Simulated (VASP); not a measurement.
CdTeH2, 4 atoms in the cell. The cell holds a slab with vacuum, 4 atoms: a = 4.680 Å, b = 4.680 Å, c = 18.530 Å, α = 90.00°, β = 90.00°, γ = 120.00°. 

- Program: VASP 6.6.1
- Task: single point
- Functional: PBE
- Dispersion: D3(BJ)
- Potentials or basis: VASP PAW PBE potentials, release 64 (Cd, Te, H)
- Cutoff: 400 eV
- k mesh: 6 × 6 × 1
- Occupations: gaussian, width 0.05 eV
- Spin: no spin polarisation
- Dipole correction: yes
- Further INCAR settings: ALGO = Normal; EDIFF = 1e-06; NBANDS = 18; NELMDL = -8

Potentials or basis: VASP PAW PBE potentials, release 64 (Cd, Te, H).

The run is started by

```sh
$ cat potpaw_PBE.64/Cd/POTCAR potpaw_PBE.64/Te/POTCAR potpaw_PBE.64/H/POTCAR > POTCAR
$ mpirun -np 1 vasp_std > vasp.out
```

Hardware: 1 thread of Intel(R) Xeon(R) Processor (Emerald Rapids), on a shared host.

Task: Estimate the wall time of this run.

Result: It took 100 s on 1 thread of Intel(R) Xeon(R) Processor (Emerald Rapids), with other jobs on the host, peak memory 0.38 GiB. Counts: scf iterations 26, k points 13.
